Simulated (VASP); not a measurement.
# N in VASP: single point with PBE

Aim: the single point of N with PBE.

Everything below comes from runs of VASP 6.6.1. Logs are shortened: lines on timing, memory, paths and dates and some standing lists are left out, and cuts for length are marked.

**1. The cell of the first run**

The cell holds a slab with vacuum, 1 atom: a = 3.493 Å, b = 3.493 Å, c = 29.589 Å, α = 90.00°, β = 90.00°, γ = 90.00°.

**2. Single point, PBE, collinear spin, ferromagnetic start**

The input, INCAR:

```
PREC = Accurate
ENCUT = 520
EDIFF = 1E-6
ISMEAR = 0
SIGMA = 0.1
LREAL = False
LASPH = True
NELM = 200
ALGO = Normal
ISIF = 2
LWAVE = False
LCHARG = False
ISPIN = 2
MAGMOM = 3
LORBIT = 11
LDIPOL = True
IDIPOL = 3
DIPOL = 0.5 0.5 0.676
GGA = PE
NBANDS = 12
GGA_COMPAT = False
NELMDL = -8
```

The input, KPOINTS:

```
regular mesh
0
Gamma
  7 7 1
```

The input, POSCAR:

```
N
1.0
    3.4928246600      0.0000000000      0.0000000000
    0.0000000000      3.4928246600      0.0000000000
    0.0000000000      0.0000000000     29.5893998430
N
1
Direct
    0.0000000000      0.0000000000      0.6761658065
```

Potentials or basis: VASP PAW PBE potentials, release 64 (N).

Started as:

```sh
> cat potpaw_PBE.64/N/POTCAR > POTCAR
> mpirun -np 1 vasp_std > vasp.out
```

OUTCAR:

```text
PREC = Accurate
   ENCUT = 520
   EDIFF = 1E-6
   ISMEAR = 0
   LREAL = False
   LASPH = True
   NELM = 200
   ISIF = 2
   ISPIN = 2
   LORBIT = 11
   GGA = PE
   NELMDL = -8

 ion  position               nearest neighbor table
   1  0.000  0.000  0.676-

  LATTYP: Found a simple tetragonal cell.
 ALAT       =     3.4928246600
 C/A-ratio  =     8.4714816011

  Lattice vectors:

 A1 = (   3.4928246600,   0.0000000000,   0.0000000000)
 A2 = (   0.0000000000,   3.4928246600,   0.0000000000)
 A3 = (   0.0000000000,   0.0000000000,  29.5893998430)

Analysis of symmetry for initial positions (statically):
=====================================================================
 Subroutine PRICEL returns:
 Original cell was already a primitive cell.

 Routine SETGRP: Setting up the symmetry group for a
 simple tetragonal supercell.

 Subroutine GETGRP returns: Found 16 space group operations
 (whereof  8 operations were pure point group operations)
 out of a pool of 16 trial point group operations.

The static configuration has the point symmetry C_4v.
 The point group associated with its full space group is D_4h.

Analysis of symmetry for dynamics (positions and initial velocities):
=====================================================================
 Subroutine PRICEL returns:
 Original cell was already a primitive cell.

 Routine SETGRP: Setting up the symmetry group for a
 simple tetragonal supercell.

 Subroutine GETGRP returns: Found 16 space group operations
 (whereof  8 operations were pure point group operations)
 out of a pool of 16 trial point group operations.

The dynamic configuration has the point symmetry C_4v.
 The point group associated with its full space group is D_4h.

Analysis of structural, dynamic, and magnetic symmetry:
=====================================================================
 Subroutine PRICEL returns:
 Original cell was already a primitive cell.

 Routine SETGRP: Setting up the symmetry group for a
 simple tetragonal supercell.

 Subroutine GETGRP returns: Found 16 space group operations
 (whereof  8 operations were pure point group operations)
 out of a pool of 16 trial point group operations.

The overall configuration has the point symmetry C_4v.
 The point group associated with its full space group is D_4h.

 Subroutine INISYM returns: Found 16 space group operations
 (whereof  8 operations are pure point group operations),
 and found     1 'primitive' translations

----------------------------------------------------------------------------------------

                                     Primitive cell

  volume of cell :     360.9855

  direct lattice vectors                    reciprocal lattice vectors
     3.492824660  0.000000000  0.000000000     0.286301231  0.000000000  0.000000000
     0.000000000  3.492824660  0.000000000     0.000000000  0.286301231  0.000000000
     0.000000000  0.000000000 29.589399843     0.000000000  0.000000000  0.033795887

  length of vectors
     3.492824660  3.492824660 29.589399843     0.286301231  0.286301231  0.033795887

  position of ions in fractional coordinates (direct lattice)
     0.000000000  0.000000000  0.676165807

  ion indices of the primitive-cell ions
   primitive index   ion index
                 1           1

----------------------------------------------------------------------------------------

 KPOINTS: regular mesh

Automatic generation of k-mesh.
 Grid dimensions read from file:
 generate k-points for:    7    7    1

 Generating k-lattice:

  Cartesian coordinates                     Fractional coordinates (reciprocal lattice)
     0.040900176  0.000000000  0.000000000     0.142857143  0.000000000  0.000000000
     0.000000000  0.040900176  0.000000000     0.000000000  0.142857143  0.000000000
     0.000000000  0.000000000  0.033795887     0.000000000  0.000000000  1.000000000

  Length of vectors
     0.040900176  0.040900176  0.033795887

  Shift w.r.t. Gamma in fractional coordinates (k-lattice)
     0.000000000  0.000000000  0.000000000

 Subroutine IBZKPT returns following result:
 ===========================================

 Found     10 irreducible k-points:

 Following reciprocal coordinates:
            Coordinates               Weight
  0.000000  0.000000  0.000000      1.000000
  0.142857  0.000000  0.000000      4.000000
  0.285714  0.000000  0.000000      4.000000
  0.428571  0.000000  0.000000      4.000000
  0.142857  0.142857  0.000000      4.000000
  0.285714  0.142857  0.000000      8.000000
  0.428571  0.142857  0.000000      8.000000
  0.285714  0.285714  0.000000      4.000000
  0.428571  0.285714  0.000000      8.000000
  0.428571  0.428571  0.000000      4.000000
   k-points           NKPTS =     10   k-points in BZ     NKDIM =     10   number of bands    NBANDS=     12
   number of dos      NEDOS =    301   number of ions     NIONS =      1
   total plane-waves  NPLWV = 175616
   dimension x,y,z NGX =    28 NGY =   28 NGZ =  224
   dimension x,y,z NGXF=    56 NGYF=   56 NGZF=  448
   ions per type =               1
   NGX,Y,Z   is equivalent  to a cutoff of  13.33, 13.33, 12.59 a.u.
   NGXF,Y,Z  is equivalent  to a cutoff of  26.65, 26.65, 25.17 a.u.
 SYSTEM =  unknown system
   PREC   = accura    normal or accurate (medium, high low for compatibility)
   ISTART =      0    job   : 0-new  1-cont  2-samecut
   ICHARG =      2    charge: 1-file 2-atom 10-const
   ISPIN  =      2    spin polarized calculation?
   LNONCOLLINEAR =      F non collinear calculations
   LSORBIT =      F    spin-orbit coupling
   LASPH  =      T    aspherical Exc in radial PAW
   ENCUT  =  520.0 eV  38.22 Ry    6.18 a.u.   6.49  6.49 55.02*2*pi/ulx,y,z
   NELM   =    200;   NELMIN=  2; NELMDL= -8     # of ELM steps
   EDIFF  = 0.1E-05   stopping-criterion for ELM
   LREAL  =      F    real-space projection
   EDIFFG = 0.1E-04   stopping-criterion for IOM
   NSW    =      0    number of steps for IOM
   IBRION =     -1    ionic relax: 0-MD 1-quasi-New 2-CG
   NFREE  =      0    steps in history (QN), initial steepest desc. (CG)
   ISIF   =      2    stress and relaxation
   ISYM   =      2    0-nonsym 1-usesym 2-fastsym
   POTIM  = 0.5000    time-step for ionic-motion
   TEBEG  =    0.0;   TEEND  =   0.0 temperature during run
   PSTRESS=    0.0 pullay stress
   NELECT =       5.0000    total number of electrons
   NUPDOWN=      -1.0000    fix difference up-down
   EMIN   =  10.00;   EMAX   =-10.00  energy-range for DOS
   EFERMI =   0.00;   METHOD = LEGACY
   ISMEAR =     0;   SIGMA  =   0.10  broadening in eV -4-tet -1-fermi 0-gaus
   EFERMI_NEDOS =   21; number of points for ismear=-14 and -15
   IALGO  =     38    algorithm
   IMIX   =      4    mixing-type and parameters
     AMIX     =   0.40;   BMIX     =  1.00
     AMIX_MAG =   1.60;   BMIX_MAG =  1.00
  volume/ion in A,a.u.               =     360.99      2436.05
  Fermi-wavevector in a.u.,A,eV,Ry     =   0.393159  0.742963  2.103107  0.154574
  Thomas-Fermi vector in A             =   1.337020
   LORBIT       =     11    0 simple, 1 ext, 2 COOP (PROOUT), +10 PAW based schemes
   GGA     = PE    functional components
   LHFCALC =     F    Hartree Fock is set to
   AEXX    =    0.0000 exact exchange contribution
   IVDW    =     0    specifies the selected vdW correction
   LEPSILON=     F    determine dielectric tensor
   LRPA    =     F    only Hartree local field effects (RPA)
 spin polarized calculation
 Gauss-broadening in eV      SIGMA  =   0.10
  energy-cutoff  :      520.00
  volume of cell :      360.99
 maximum number of plane-waves:      9839
 NGX is ok and might be reduce to    28

 dipolmoment           0.000000      0.000000     -0.000001 electrons x Angstroem

 number of electron       5.0000000 magnetization       3.0000000

 dipolmoment           0.000000      0.000000      0.000002 electrons x Angstroem

 Free energy of the ion-electron system (eV)
  ---------------------------------------------------
  ext. energy  EPLUGINS =         0.00000000
  ---------------------------------------------------
  free energy    TOTEN  =        -3.11662197 eV

  energy without entropy =       -3.11662197  energy(sigma->0) =       -3.11662197

 E-fermi :  -7.1251     XC(G=0):  -0.7388

 val. band max:       -7.5886970216   @ k =   0.4286   0.0000   0.0000
 cond. band min:      -4.6459129773   @ k =   0.4286   0.0000   0.0000
 fundamental gap:      2.9427840443
 Fermi energy:        -7.1251065433

 spin component 1

 k-point     1 :       0.0000    0.0000    0.0000
  band No.  band energies     occupation
      1     -19.7654      1.00000
      2      -8.2036      1.00000
      3      -7.6657      1.00000
      4      -7.6657      1.00000
      5      -0.7080      0.00000
      6      -0.0008      0.00000
      7       0.2627      0.00000
      8       0.5469      0.00000
      9       0.7584      0.00000
     10       1.4372      0.00000
     11       1.5769      0.00000
     12       2.6360      0.00000

 k-point     2 :       0.1429    0.0000    0.0000
  band No.  band energies     occupation
      1     -19.7398      1.00000
      2      -8.1729      1.00000
      3      -7.8436      1.00000
      4      -7.6506      1.00000
      5      -0.4238      0.00000
      6       0.2313      0.00000
      7       0.5153      0.00000
      8       0.7922      0.00000
      9       1.0154      0.00000
     10       1.6788      0.00000
     11       1.8398      0.00000
     12       2.8720      0.00000
[... 91 lines left out ...]
 k-point     9 :       0.4286    0.2857    0.0000
  band No.  band energies     occupation
      1     -19.5567      1.00000
      2      -8.3836      1.00000
      3      -8.0676      1.00000
      4      -7.9657      1.00000
      5       2.4943      0.00000
      6       3.0008      0.00000
      7       3.5245      0.00000
      8       3.7557      0.00000
      9       3.8753      0.00000
     10       4.1821      0.00000
     11       4.5197      0.00000
     12       4.7140      0.00000

 k-point    10 :       0.4286    0.4286    0.0000
  band No.  band energies     occupation
      1     -19.5130      1.00000
      2      -8.3230      1.00000
      3      -8.3104      1.00000
      4      -7.9207      1.00000
      5       3.2941      0.00000
      6       4.1592      0.00000
      7       4.5987      0.00000
      8       4.8324      0.00000
      9       5.0005      0.00000
     10       5.3769      0.00000
     11       5.4870      0.00000
     12       5.5223      0.00000
 Fermi energy:        -7.1251065433

 spin component 2

 k-point     1 :       0.0000    0.0000    0.0000
  band No.  band energies     occupation
      1     -15.2587      1.00000
      2      -4.2174      0.00000
      3      -3.2221      0.00000
      4      -3.2221      0.00000
      5       0.1107      0.00000
      6       0.3139      0.00000
      7       0.3402      0.00000
      8       0.8407      0.00000
      9       0.8990      0.00000
     10       1.7109      0.00000
     11       1.8184      0.00000
     12       2.9339      0.00000

 k-point     2 :       0.1429    0.0000    0.0000
  band No.  band energies     occupation
      1     -15.2193      1.00000
      2      -4.1521      0.00000
      3      -3.5585      0.00000
      4      -3.1969      0.00000
      5       0.3927      0.00000
      6       0.5861      0.00000
      7       0.5879      0.00000
      8       1.0783      0.00000
      9       1.1713      0.00000
     10       1.9434      0.00000
     11       2.0983      0.00000
     12       3.1601      0.00000
[... 91 lines left out ...]
 k-point     9 :       0.4286    0.2857    0.0000
  band No.  band energies     occupation
      1     -14.9377      1.00000
      2      -4.4139      0.00000
      3      -3.8820      0.00000
      4      -3.7163      0.00000
      5       3.4028      0.00000
      6       3.5375      0.00000
      7       3.5936      0.00000
      8       3.9257      0.00000
      9       4.1558      0.00000
     10       4.7454      0.00000
     11       4.8531      0.00000
     12       5.2589      0.00000

 k-point    10 :       0.4286    0.4286    0.0000
  band No.  band energies     occupation
      1     -14.8712      1.00000
      2      -4.2861      0.00000
      3      -4.2543      0.00000
      4      -3.6271      0.00000
      5       4.2190      0.00000
      6       4.7574      0.00000
      7       4.7692      0.00000
      8       5.1352      0.00000
      9       5.1617      0.00000
     10       5.6961      0.00000
     11       5.9630      0.00000
     12       6.2730      0.00000

------------------------ aborting loop because EDIFF is reached ----------------------------------------

 vacuum level on the upper side and lower side of the slab       (xc-potential included)         0.001         0.001

  FORCE on cell =-STRESS in cart. coord.  units (eV):
  Direction    XX          YY          ZZ          XY          YZ          ZX
  --------------------------------------------------------------------------------------
  -------------------------------------------------------------------------------------
  Total        0.0913444      0.0913444     -0.0167113      0.0000000      0.0000000      0.0000000
  in kB        0.4054180      0.4054180     -0.0741705      0.0000000      0.0000000      0.0000000
  external PRESSURE =       0.2455551 kB  Pullay stress =       0.0000000 kB

 VOLUME and BASIS-vectors are now :
 -----------------------------------------------------------------------------
  energy-cutoff  :      520.00
  volume of cell :      360.99
      direct lattice vectors                 reciprocal lattice vectors
     3.492824660  0.000000000  0.000000000     0.286301231  0.000000000  0.000000000
     0.000000000  3.492824660  0.000000000     0.000000000  0.286301231  0.000000000
     0.000000000  0.000000000 29.589399843     0.000000000  0.000000000  0.033795887

 POSITION                                       TOTAL-FORCE (eV/Angst)
 -----------------------------------------------------------------------------------
      0.00000      0.00000     20.00734         0.000000      0.000000      0.000000
 -----------------------------------------------------------------------------------
    total drift:                               -0.000000      0.000000      0.000010

  FREE ENERGIE OF THE ION-ELECTRON SYSTEM (eV)
  ---------------------------------------------------
  free  energy   TOTEN  =        -3.1166219698 eV

  energy  without entropy=       -3.1166219698  energy(sigma->0) =       -3.11662197

 vacuum level on the upper side and lower side of the slab         0.231         0.231

 total charge

# of ion       s       p       d       tot
------------------------------------------
    1        1.363   1.910   0.000   3.274

 magnetization (x)

# of ion       s       p       d       tot
------------------------------------------
    1        0.041   1.910   0.000   1.951
```

It took 3.1 min on 1 thread of Intel Xeon 8481C, shared host; peak memory 0.56 GiB.

Results:

```yaml
Free_energy: -3.1166 eV
Band_gap_on_the_k_mesh: 2.94 eV
Net_moment: 3.00 μB per cell
Site_moments: N +1.95 μB
Valence_electrons_inside_the_program's_atomic_spheres: N 3.27
```

Levels at points of the mesh, in eV from the valence-band top:
Spin up:
```tsv
k point	band 1	band 2	band 3	band 4	band 5	band 6	band 7	band 8
(0.00, 0.00, 0.00)	-12.18	-0.61	-0.08	-0.08	6.88	7.59	7.85	8.14
```
Spin down:
| k point | band 1 | band 2 | band 3 | band 4 |
| --- | --- | --- | --- | --- |
| (0.00, 0.00, 0.00) | -7.67 | 3.37 | 4.37 | 4.37 |
